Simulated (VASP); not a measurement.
A run of VASP 6.6.1:

File INCAR:

```
SYSTEM = TaS2
PREC = Accurate
ENCUT = 400
EDIFF = 1E-6
ISMEAR = 0
SIGMA = 0.04
LREAL = .FALSE.
LASPH = .TRUE.
NELM = 120
ALGO = Normal
ISIF = 2
LWAVE = .FALSE.
LCHARG = .FALSE.
LDIPOL = .TRUE.
IDIPOL = 3
DIPOL = 0.5 0.5 0.346
GGA = PE
IVDW = 13
NBANDS = 18
GGA_COMPAT = .FALSE.
NELMDL = -8
```

File KPOINTS:

```
Automatic mesh
0
G
  12 12 1
  0 0 0
```

File POSCAR:

```
TaS2
1.0
    3.3063608228      0.0000000000      0.0000000000
   -1.6531804114      2.8633924666      0.0000000000
    0.0000000000      0.0000000000     25.9200000000
S Ta
2 1
Direct
    0.6666666667      0.3333333333      0.2856023454
    0.6666666667      0.3333333333      0.4066582713
    0.3333333333      0.6666666667      0.3461481892
```

Potentials or basis: VASP PAW PBE potentials, release 64 (S, Ta_pv).

The run is started by

```bash
$ cat potpaw_PBE.64/S/POTCAR potpaw_PBE.64/Ta_pv/POTCAR > POTCAR
$ mpirun -np 1 vasp_std > vasp.out
```

Hardware: 1 thread of Intel(R) Xeon(R) Platinum 8259CL CPU @ 2.50GHz (Skylake/Cascade Lake), on a shared host.

Question: How long does it take, and how much memory?

Answer: Run time: 2.3 min on 1 thread of Intel(R) Xeon(R) Platinum 8259CL CPU @ 2.50GHz (Skylake/Cascade Lake), with other jobs on the host, peak memory 0.31 GiB. Counts: scf iterations 26, k points 19.
